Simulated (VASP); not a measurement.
Set up this calculation in VASP 6.6.1, as the native input.

```
Task                   : single point
Functional             : r2SCAN
Dispersion             : rVV10
Potentials or basis    : VASP PAW PBE potentials, release 64 (S, Mo_sv)
Cutoff                 : 440 eV
k mesh                 : 12 × 12 × 1
Occupations            : gaussian, width 0.04 eV
Spin                   : no spin polarisation
Dipole correction      : yes
Further INCAR settings : ALGO = Normal; EDIFF = 1e-06; NBANDS = 20
```

Slab: MoS2 (r.a), a slab with vacuum.

```xyz
3
Lattice="3.2028 0.0000 0.0000 -1.6014 2.7737 0.0000 0.0000 0.0000 24.5200" Properties=species:S:1:pos:R:3 pbc="T T T"
S     1.6014    0.9246    7.5334
S     1.6014    0.9246   10.6254
Mo    0.0000    1.8491    9.0799
```

These files were run (other wordings do the same):

POSCAR

```
MoS2
1.0
    3.2027505621      0.0000000000      0.0000000000
   -1.6013752810      2.7736633488      0.0000000000
    0.0000000000      0.0000000000     24.5200000000
S Mo
2 1
Direct
    0.6666666667      0.3333333333      0.3072364409
    0.6666666667      0.3333333333      0.4333363702
    0.3333333333      0.6666666667      0.3703051981
```

INCAR.step1

```
PREC     = Accurate       # precision mode
ENCUT    = 440            # plane-wave cutoff, eV
ISMEAR   = 0              # smearing method
SIGMA    = 0.04           # smearing width, eV
LREAL    = False          # projectors in reciprocal space
LASPH    = True           # aspherical terms in the spheres
NELM     = 120            # most SCF steps
LDIPOL   = True         
IDIPOL   = 3            
DIPOL    = 0.5 0.5 0.370
NBANDS   = 20             # bands
GGA      = PE             # functional
ALGO     = Normal         # electronic algorithm
EDIFF    = 1E-5           # SCF threshold, eV
LWAVE    = True           # write WAVECAR
LCHARG   = False          # write CHGCAR
GGA_COMPAT= False        
NELMDL   = -8
```

INCAR.step2

```
PREC     = Accurate       # precision mode
ENCUT    = 440            # plane-wave cutoff, eV
EDIFF    = 1E-6           # SCF threshold, eV
ISMEAR   = 0              # smearing method
SIGMA    = 0.04           # smearing width, eV
LREAL    = False          # projectors in reciprocal space
LASPH    = True           # aspherical terms in the spheres
NELM     = 120            # most SCF steps
ALGO     = Normal         # electronic algorithm
ISIF     = 2              # what is computed and relaxed
LWAVE    = False          # write WAVECAR
LCHARG   = False          # write CHGCAR
LDIPOL   = True         
IDIPOL   = 3            
DIPOL    = 0.5 0.5 0.370
METAGGA  = R2SCAN         # meta-GGA
LMIXTAU  = True         
LUSE_VDW = True         
IVDW_NL  = 2            
BPARAM   = 11.95        
CPARAM   = 0.0093       
NBANDS   = 20             # bands
ISTART   = 1            
GGA_COMPAT= False
```

KPOINTS

```
Automatic mesh
0
Gamma
  12 12 1
```

Potentials or basis: VASP PAW PBE potentials, release 64 (S, Mo_sv).

Launch:

```bash
$ cat potpaw_PBE.64/S/POTCAR potpaw_PBE.64/Mo_sv/POTCAR > POTCAR
$ cp INCAR.step1 INCAR
$ mpirun -np 1 vasp_std > vasp.out
$ cp INCAR.step2 INCAR
$ mpirun -np 1 vasp_std > vasp.out
```

It gave:

| Quantity | Value |
| --- | --- |
| Largest force | 0.021 eV/Å |
| Band gap on the k mesh | 1.55 eV, indirect (least direct gap 1.70 eV) |

Caveat: the PAW data sets were made with another functional, which shifts forces and pressure a little.

It took 8.8 min on 1 thread of Intel Xeon 6975P-C (shared host), peak memory 0.7 GiB.
